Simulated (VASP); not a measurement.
# GaP (F-43m) in VASP: notebook

The runs below take GaP through vibrations by perturbation theory, elastic constants, with LDA.

Program: VASP 6.6.1. These are calculated values, not measurements. Logs are shortened: lines on timing, memory, paths and dates and some standing lists are left out, and cuts for length are marked.

## 1. The cell of the first run

Symmetry: F-43m, No. 216, cubic system. The conventional cell has a = 5.303 Å, b = 5.303 Å, c = 5.303 Å, α = 90.00°, β = 90.00°, γ = 90.00°. Within 3.0 Å of Ga (site symmetry -43m) lie 4 P at 2.30 Å. P (site symmetry -43m) has 4 Ga at 2.30 Å within 3.0 Å.

## 2. Vibrations by perturbation theory, LDA

The input, INCAR:

```
SYSTEM = GaP
  ALGO = Normal
  EDIFF = 1E-8
  ENCUT = 520
  GGA = CA
  IBRION = 8
  ISIF = 2
  ISMEAR = 0
  LASPH = .TRUE.
  LCHARG = .FALSE.
  LEPSILON = .TRUE.
  LREAL = .FALSE.
  LWAVE = .FALSE.
  NELM = 60
  NSW = 1
  PREC = Accurate
  SIGMA = 0.01
```

The input, KPOINTS:

```
k-points
0
G
  10 10 10
  0 0 0
```

The input, POSCAR:

```
GaP
1.0
    0.0000000000      2.6514294726      2.6514294726
    2.6514294726      0.0000000000      2.6514294726
    2.6514294726      2.6514294726      0.0000000000
Ga P
1 1
Direct
    0.0000000000      0.0000000000      0.0000000000
    0.7500000000      0.7500000000      0.7500000000
```

Potentials or basis: VASP PAW LDA potentials, release 64 (Ga_d, P).

Launch:

```bash
> cat potpaw_LDA.64/Ga_d/POTCAR potpaw_LDA.64/P/POTCAR > POTCAR
> mpirun -np 1 vasp_std > vasp.out
```

OUTCAR:

```text
SYSTEM = GaP
   EDIFF = 1E-8
   ENCUT = 520
   GGA = CA
   IBRION = 8
   ISIF = 2
   ISMEAR = 0
   LASPH = .TRUE.
   LEPSILON = .TRUE.
   LREAL = .FALSE.
   NELM = 60
   NSW = 1
   PREC = Accurate

 ion  position               nearest neighbor table
   1  0.000  0.000  0.000-   2 2.30   2 2.30   2 2.30   2 2.30
   2  0.750  0.750  0.750-   1 2.30   1 2.30   1 2.30   1 2.30

  LATTYP: Found a face centered cubic cell.
 ALAT       =     5.3028589452

  Lattice vectors:

 A1 = (   0.0000000000,   2.6514294726,   2.6514294726)
 A2 = (   2.6514294726,   0.0000000000,   2.6514294726)
 A3 = (   2.6514294726,   2.6514294726,   0.0000000000)

Analysis of symmetry for initial positions (statically):
=====================================================================
 Subroutine PRICEL returns:
 Original cell was already a primitive cell.

 Routine SETGRP: Setting up the symmetry group for a
 face centered cubic supercell.

 Subroutine GETGRP returns: Found 24 space group operations
 (whereof 24 operations were pure point group operations)
 out of a pool of 48 trial point group operations.

The static configuration has the point symmetry T_d .

Analysis of symmetry for dynamics (positions and initial velocities):
=====================================================================
 Subroutine PRICEL returns:
 Original cell was already a primitive cell.

 Routine SETGRP: Setting up the symmetry group for a
 face centered cubic supercell.

 Subroutine GETGRP returns: Found 24 space group operations
 (whereof 24 operations were pure point group operations)
 out of a pool of 48 trial point group operations.

The dynamic configuration has the point symmetry T_d .

 Subroutine INISYM returns: Found 24 space group operations
 (whereof 24 operations are pure point group operations),
 and found     1 'primitive' translations

[... 616 lines left out ...]
     0.00000  9.96031  0.00657

 MACROSCOPIC STATIC DIELECTRIC TENSOR (including local field effects in DFT)
 ------------------------------------------------------
          10.516439     0.000000    -0.000000
           0.000000    10.516439     0.000000
           0.000000     0.000000    10.516439
 ------------------------------------------------------

 PIEZOELECTRIC TENSOR (including local field effects)  for field in x, y, z        (e  Angst)
          XX          YY          ZZ          XY          YZ          ZX
  --------------------------------------------------------------------------------
  x     0.00000     0.00000     0.00000     0.00000     1.75049     0.00000
  y     0.00000     0.00000    -0.00000     0.00000     0.00000     1.75049
  z     0.00000    -0.00000     0.00000     1.75049     0.00000     0.00000

 PIEZOELECTRIC TENSOR (including local field effects)  for field in x, y, z        (C/m^2)
          XX          YY          ZZ          XY          YZ          ZX
  --------------------------------------------------------------------------------
  x     0.00000     0.00000     0.00000     0.00000     0.75231     0.00000
  y     0.00000     0.00000    -0.00000     0.00000     0.00000     0.75231
  z     0.00000    -0.00000     0.00000     0.75231     0.00000     0.00000

 BORN EFFECTIVE CHARGES (including local field effects) (in |e|, cummulative output)
 ---------------------------------------------------------------------------------
 ion    1
    1     1.99779     0.00000     0.00000
    2     0.00000     1.99779    -0.00000
    3     0.00000    -0.00000     1.99779
 ion    2
    1    -1.99779     0.00000     0.00000
    2     0.00000    -1.99779     0.00000
    3    -0.00000     0.00000    -1.99779

 INTERNAL STRAIN TENSOR FOR ION    2 for displacements in x,y,z  (eV/Angst):
          X           Y           Z          XY          YZ          ZX
  --------------------------------------------------------------------------------
  x    -0.00000    -0.00000    -0.00000     0.00000     9.96031     0.00000
  y    -0.00000    -0.00000    -0.00000     0.00000     0.00000     9.96031
  z    -0.00000    -0.00000    -0.00000     9.96031     0.00000     0.00000

 SECOND DERIVATIVES (NOT SYMMETRIZED)
 ------------------------------------
               1X          1Y          1Z          2X          2Y          2Z
  1X   -11.783327    0.000000    0.000000   11.783327    0.000000    0.000000
  1Y     0.000000  -11.783327    0.000000    0.000000   11.783327    0.000000
  1Z     0.000000    0.000000  -11.783327    0.000000    0.000000   11.783327
  2X    11.836410    0.000000    0.000000  -11.836410    0.000000    0.000000
  2Y     0.000000   11.836410    0.000000    0.000000  -11.836410    0.000000
  2Z     0.000000    0.000000   11.836410    0.000000    0.000000  -11.836410

 Eigenvectors and eigenvalues of the dynamical matrix
 ----------------------------------------------------

   1 f  =   11.606006 THz    72.922685 2PiTHz  387.134682 cm-1    47.998562 meV
             X         Y         Z           dx          dy          dz
      0.000000  0.000000  0.000000     0.000000    0.553751    0.000000
      3.977144  3.977144  3.977144     0.000000   -0.832682    0.000000
[... 21 lines left out ...]
   6 f/i=    0.012027 THz     0.075568 2PiTHz    0.401177 cm-1     0.049740 meV
             X         Y         Z           dx          dy          dz
      0.000000  0.000000  0.000000     0.000000    0.000000    0.832682
      3.977144  3.977144  3.977144     0.000000    0.000000    0.553751

--------------------------------------------------------------------------------------------------------

 MACROSCOPIC STATIC DIELECTRIC TENSOR IONIC CONTRIBUTION
 ------------------------------------------------------
           1.640397     0.000000     0.000000
           0.000000     1.640397    -0.000000
           0.000000    -0.000000     1.640397
 ------------------------------------------------------

 ELASTIC MODULI CONTR FROM IONIC RELAXATION (kBar)
 Direction    XX          YY          ZZ          XY          YZ          ZX
 --------------------------------------------------------------------------------
 XX          -0.0000     -0.0000     -0.0000      0.0000      0.0000      0.0000
 YY          -0.0000     -0.0000     -0.0000      0.0000      0.0000      0.0000
 ZZ          -0.0000     -0.0000     -0.0000      0.0000      0.0000      0.0000
 XY           0.0000      0.0000      0.0000   -358.2374      0.0000      0.0000
 YZ           0.0000      0.0000      0.0000      0.0000   -358.2374      0.0000
 ZX           0.0000      0.0000      0.0000      0.0000      0.0000   -358.2374
 --------------------------------------------------------------------------------

 PIEZOELECTRIC TENSOR IONIC CONTR  for field in x, y, z        (C/m^2)
          XX          YY          ZZ          XY          YZ          ZX
  --------------------------------------------------------------------------------
  x     0.00000     0.00000     0.00000     0.00000    -0.72133     0.00000
  y     0.00000     0.00000     0.00000     0.00000     0.00000    -0.72133
  z     0.00000     0.00000     0.00000    -0.72133    -0.00000     0.00000
```

Wall time 14 min (1 thread of Intel Xeon Platinum 8375C at 2.90GHz (Ice Lake), shared host); peak memory 0.33 GiB.

What came out:

```
Electronic dielectric tensor (diagonal)                 : 10.52
Born charges (mean of the diagonal)                     : Ga +2.00; P -2.00 e
Highest phonon frequency at Γ, LO-TO splitting left out : 387 cm⁻¹
```

Phonon frequencies in cm⁻¹ (negative: imaginary):
| q point | frequencies |
| --- | --- |
| (0.000, 0.000, 0.000) | 0 0 0 387 387 387 |

Electronic dielectric tensor:
```
10.52  0.00  0.00
 0.00 10.52  0.00
 0.00  0.00 10.52
```

Born effective charge tensors (e):
atom 1, Ga
```
2.00 0.00 0.00
0.00 2.00 0.00
0.00 0.00 2.00
```
atom 2, P
```
-2.00  0.00  0.00
 0.00 -2.00  0.00
 0.00  0.00 -2.00
```

Caveat: the cell stands under pressure or tension, which shifts response properties.

## 3. Elastic constants, LDA

This run uses another cell than the first one, of 16.54 Å³/atom.

The input, INCAR:

```
PREC = Accurate
ENCUT = 600
EDIFF = 1E-8
ISMEAR = 0
SIGMA = 0.01
LREAL = False
LASPH = True
NELM = 80
ALGO = Normal
ISIF = 3
LWAVE = False
LCHARG = False
GGA = CA
IBRION = 6
NFREE = 2
POTIM = 0.015
NSW = 1
```

The input, KPOINTS:

```
regular mesh
0
Gamma
  10 10 10
```

The input, POSCAR:

```
GaP
1.0
    0.0000000000      2.5481060573      2.5481060573
    2.5481060573      0.0000000000      2.5481060573
    2.5481060573      2.5481060573      0.0000000000
Ga P
1 1
Direct
    0.0000000000      0.0000000000      0.0000000000
    0.7500000000      0.7500000000      0.7500000000
```

Potentials or basis: VASP PAW LDA potentials, release 64 (Ga_d, P).

Launch:

```bash
> cat potpaw_LDA.64/Ga_d/POTCAR potpaw_LDA.64/P/POTCAR > POTCAR
> mpirun -np 1 vasp_std > vasp.out
```

Wall time 26 min (1 thread of Intel Xeon Platinum 8375C at 2.90GHz (Ice Lake), shared host); peak memory 0.37 GiB.

Results (log left out):

```
Elastic constants C11, C12, C44                         : 226, 153, 76 GPa
Voigt bulk modulus                                      : 178 GPa
Highest phonon frequency at Γ, LO-TO splitting left out : 446 cm⁻¹
```

Phonon frequencies in cm⁻¹ (negative: imaginary):
| q point | frequencies |
| --- | --- |
| (0.000, 0.000, 0.000) | 0 0 0 446 446 446 |

Elastic tensor in Voigt notation (GPa, in the Cartesian axes of the cell as first typed):
```
226 153 153   0   0   0
153 226 153   0   0   0
153 153 226   0   0   0
  0   0   0  76   0   0
  0   0   0   0  76   0
  0   0   0   0   0  76
```

Clamped-ion elastic tensor (GPa):
```
226 153 153   0   0   0
153 226 153   0   0   0
153 153 226   0   0   0
  0   0   0 163   0   0
  0   0   0   0 163   0
  0   0   0   0   0 163
```

Pressure term: the cell is under a pressure of 22.2 GPa, the mean of the first three numbers on the first "in kB" line of OUTCAR. By convention, VASP's IBRION = 6 tables give the curvature of the energy in logarithmic strain, while the moduli and stability follow from the slopes of stress against strain. In a stressed cell the two differ by the pressure in the nine constants of the upper-left block (C11, C12, …, C33). So 22.2 GPa was added to those nine, and the others, such as C44, are unchanged. That makes C11 226 GPa in place of 204, and the Voigt bulk modulus 178 GPa in place of 155.

Caveat: the cell is under stress, which shifts elastic constants.

(Continued in part 2 of 2.)
